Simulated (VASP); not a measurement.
# CdF2 (Fm-3m) in VASP: single point with LDA

Aim: the single point of CdF2 with LDA.

Everything below comes from runs of VASP 6.6.1. Logs are shortened: lines on timing, memory, paths and dates and some standing lists are left out, and cuts for length are marked.

**1. The cell of the first run**

Symmetry: Fm-3m, No. 225, cubic system. The conventional cell has a = 5.388 Å, b = 5.388 Å, c = 5.388 Å, α = 90.00°, β = 90.00°, γ = 90.00°. Within 3.1 Å of Cd (site symmetry m-3m) lie 8 F at 2.33 Å. Within 3.1 Å of F (site symmetry -43m) lie 4 Cd at 2.33 Å and 6 F at 2.69 Å.

**2. Single point, LDA, non-collinear spin, zero start, spin-orbit coupling**

The input, POSCAR:

```
CdF2
1.0
    0.0000000000      2.6940000000      2.6940000000
    2.6940000000      0.0000000000      2.6940000000
    2.6940000000      2.6940000000      0.0000000000
Cd F
1 2
Direct
    0.0000000000      0.0000000000      0.0000000000
    0.7500000000      0.7500000000      0.7500000000
    0.2500000000      0.2500000000      0.2500000000
```

The input, INCAR.step1:

```
PREC     = Accurate       # precision mode
ENCUT    = 520            # plane-wave cutoff, eV
EDIFF    = 1E-7           # SCF threshold, eV
ISMEAR   = 0              # smearing method
SIGMA    = 0.01           # smearing width, eV
LREAL    = F              # projectors in reciprocal space
LASPH    = T              # aspherical terms in the spheres
NELM     = 150            # most SCF steps
ALGO     = Normal         # electronic algorithm
ISIF     = 2              # what is computed and relaxed
LWAVE    = F              # write WAVECAR
LCHARG   = T              # write CHGCAR
LNONCOLLINEAR= T              # non-collinear magnetism
MAGMOM   = 0 0 0 0 0 0 0 0 0 # initial moments
LSORBIT  = T              # spin-orbit coupling
GGA_COMPAT= F            
LORBMOM  = T            
NBANDS   = 39             # bands
```

The input, KPOINTS.step1:

```
Automatic mesh
0
Gamma
  7 7 7
```

The input, INCAR.step2:

```
PREC     = Accurate       # precision mode
ENCUT    = 520            # plane-wave cutoff, eV
EDIFF    = 1E-7           # SCF threshold, eV
ISMEAR   = -5             # smearing method
SIGMA    = 0.01           # smearing width, eV
LREAL    = F              # projectors in reciprocal space
LASPH    = T              # aspherical terms in the spheres
NELM     = 150            # most SCF steps
ALGO     = Normal         # electronic algorithm
ISIF     = 2              # what is computed and relaxed
LWAVE    = F              # write WAVECAR
LCHARG   = F              # write CHGCAR
LNONCOLLINEAR= T              # non-collinear magnetism
MAGMOM   = 0 0 0 0 0 0 0 0 0 # initial moments
LORBIT   = 11             # projections on sites
LSORBIT  = T              # spin-orbit coupling
GGA_COMPAT= F            
LORBMOM  = T            
NBANDS   = 39             # bands
NEDOS    = 1001           # points of the DOS
ICHARG   = 11             # starting density
```

The input, KPOINTS.step2:

```
Automatic mesh
0
Gamma
  11 11 11
```

Potentials or basis: VASP PAW LDA potentials, release 64 (Cd, F).

Run with:

```console
$ cat potpaw_LDA.64/Cd/POTCAR potpaw_LDA.64/F/POTCAR > POTCAR
$ cp INCAR.step1 INCAR
$ cp KPOINTS.step1 KPOINTS
$ mpirun -np 1 vasp_ncl > vasp.out
$ cp INCAR.step2 INCAR
$ cp KPOINTS.step2 KPOINTS
$ mpirun -np 1 vasp_ncl > vasp.out
```

OUTCAR:

```text
PREC = Accurate
   ENCUT = 520
   EDIFF = 1E-7
   ISMEAR = -5
   LREAL = F
   LASPH = T
   NELM = 150
   ISIF = 2
   LNONCOLLINEAR = T
   LORBIT = 11
   LSORBIT = T
   ICHARG = 11

 ion  position               nearest neighbor table
   1  0.000  0.000  0.000-   2 2.33   2 2.33   2 2.33   2 2.33   3 2.33   3 2.33   3 2.33   3 2.33

   2  0.750  0.750  0.750-   1 2.33   1 2.33   1 2.33   1 2.33
   3  0.250  0.250  0.250-   1 2.33   1 2.33   1 2.33   1 2.33

  LATTYP: Found a face centered cubic cell.
 ALAT       =     5.3880000000

  Lattice vectors:

 A1 = (   0.0000000000,   2.6940000000,   2.6940000000)
 A2 = (   2.6940000000,   0.0000000000,   2.6940000000)
 A3 = (   2.6940000000,   2.6940000000,   0.0000000000)

Analysis of symmetry for initial positions (statically):
=====================================================================
 Subroutine PRICEL returns:
 Original cell was already a primitive cell.

 Routine SETGRP: Setting up the symmetry group for a
 face centered cubic supercell.

 Subroutine GETGRP returns: Found 48 space group operations
 (whereof 48 operations were pure point group operations)
 out of a pool of 48 trial point group operations.

The static configuration has the point symmetry O_h .

Analysis of symmetry for dynamics (positions and initial velocities):
=====================================================================
 Subroutine PRICEL returns:
 Original cell was already a primitive cell.

 Routine SETGRP: Setting up the symmetry group for a
 face centered cubic supercell.

 Subroutine GETGRP returns: Found 48 space group operations
 (whereof 48 operations were pure point group operations)
 out of a pool of 48 trial point group operations.

The dynamic configuration has the point symmetry O_h .

Analysis of structural, dynamic, and magnetic symmetry:
=====================================================================
 Subroutine PRICEL returns:
 Original cell was already a primitive cell.

 Routine SETGRP: Setting up the symmetry group for a
 face centered cubic supercell.

 Subroutine GETGRP returns: Found 48 space group operations
 (whereof 48 operations were pure point group operations)
 out of a pool of 48 trial point group operations.

[... 1163 lines left out ...]

 POSITION                                       TOTAL-FORCE (eV/Angst)
 -----------------------------------------------------------------------------------
      0.00000      0.00000      0.00000        -0.000000     -0.000000     -0.000000
      4.04100      4.04100      4.04100        -0.000000     -0.000000      0.000000
      1.34700      1.34700      1.34700         0.000000      0.000000      0.000000
 -----------------------------------------------------------------------------------
    total drift:                                0.000000      0.000000      0.000000

  FREE ENERGIE OF THE ION-ELECTRON SYSTEM (eV)
  ---------------------------------------------------
  free  energy   TOTEN  =       -12.7407227044 eV

  energy  without entropy=      -12.7407227044  energy(sigma->0) =      -12.74072270

 orbital moment (x)

 # of ion     p       d       tot
 ----------------------------------------
  1         0.000   0.000   0.000
  2        -0.000   0.000  -0.000
  3        -0.000   0.000  -0.000
 ----------------------------------------
           -0.000   0.000  -0.000

 orbital moment (y)

 # of ion     p       d       tot
 ----------------------------------------
  1         0.000  -0.000  -0.000
  2        -0.000   0.000  -0.000
  3         0.000   0.000   0.000
 ----------------------------------------
           -0.000  -0.000  -0.000

 orbital moment (z)

 # of ion     p       d       tot
 ----------------------------------------
  1         0.000  -0.000  -0.000
  2         0.000   0.000   0.000
  3         0.000   0.000   0.000
 ----------------------------------------
            0.000  -0.000  -0.000

 Spin-Orbit-Coupling matrix elements

 Ion:    1  E_soc:     -0.0483296
 l=   1
     0.0000000    -0.0013256    -0.0013256
    -0.0013256     0.0000000    -0.0013256
    -0.0013256    -0.0013256     0.0000000
 l=   2
     0.0000000    -0.0013054     0.0000000    -0.0013054    -0.0054239
    -0.0013054     0.0000000    -0.0040680    -0.0013054    -0.0013560
     0.0000000    -0.0040680     0.0000000    -0.0040680     0.0000000
    -0.0013054    -0.0013054    -0.0040680     0.0000000    -0.0013560
    -0.0054239    -0.0013560     0.0000000    -0.0013560     0.0000000
 l=   3
     0.0000000     0.0000000     0.0000000     0.0000000     0.0000000     0.0000000     0.0000000
     0.0000000     0.0000000     0.0000000     0.0000000     0.0000000     0.0000000     0.0000000
     0.0000000     0.0000000     0.0000000     0.0000000     0.0000000     0.0000000     0.0000000
     0.0000000     0.0000000     0.0000000     0.0000000     0.0000000     0.0000000     0.0000000
[... 29 lines left out ...]
 l=   2
     0.0000000     0.0000000     0.0000000     0.0000000     0.0000000
     0.0000000     0.0000000     0.0000000     0.0000000     0.0000000
     0.0000000     0.0000000     0.0000000     0.0000000     0.0000000
     0.0000000     0.0000000     0.0000000     0.0000000     0.0000000
     0.0000000     0.0000000     0.0000000     0.0000000     0.0000000
 l=   3
     0.0000000     0.0000000     0.0000000     0.0000000     0.0000000     0.0000000     0.0000000
     0.0000000     0.0000000     0.0000000     0.0000000     0.0000000     0.0000000     0.0000000
     0.0000000     0.0000000     0.0000000     0.0000000     0.0000000     0.0000000     0.0000000
     0.0000000     0.0000000     0.0000000     0.0000000     0.0000000     0.0000000     0.0000000
     0.0000000     0.0000000     0.0000000     0.0000000     0.0000000     0.0000000     0.0000000
     0.0000000     0.0000000     0.0000000     0.0000000     0.0000000     0.0000000     0.0000000
     0.0000000     0.0000000     0.0000000     0.0000000     0.0000000     0.0000000     0.0000000

 total charge

# of ion       s       p       d       tot
------------------------------------------
    1        0.242   0.204   9.675  10.122
    2        1.731   4.311   0.000   6.041
    3        1.731   4.311   0.000   6.041
--------------------------------------------------
tot          3.703   8.826   9.675  22.204

 magnetization (x)

# of ion       s       p       d       tot
------------------------------------------
    1       -0.000   0.000   0.000   0.000
    2       -0.000   0.000   0.000   0.000
    3       -0.000   0.000   0.000   0.000
--------------------------------------------------
tot         -0.000   0.000   0.000   0.000

 magnetization (y)

# of ion       s       p       d       tot
------------------------------------------
    1        0.000  -0.000   0.000  -0.000
    2        0.000   0.000   0.000   0.000
    3        0.000  -0.000   0.000  -0.000
--------------------------------------------------
tot          0.000  -0.000   0.000  -0.000

 magnetization (z)

# of ion       s       p       d       tot
------------------------------------------
    1        0.000  -0.000   0.000  -0.000
    2        0.000  -0.000   0.000  -0.000
    3       -0.000   0.000   0.000  -0.000
--------------------------------------------------
tot         -0.000  -0.000   0.000  -0.000
```

Wall time 100 s (1 thread of Intel Xeon 6975P-C (Granite Rapids), shared host); peak memory 0.27 GiB.

Results:

```
Net moment                                            : 0.00 μB per cell
Valence electrons inside the program's atomic spheres : Cd 10.12; F 6.04
```

Moments on the atoms (μB; x, y, z):
```
Cd  0.00 0.00 0.00
F   0.00 0.00 0.00
F   0.00 0.00 0.00
```
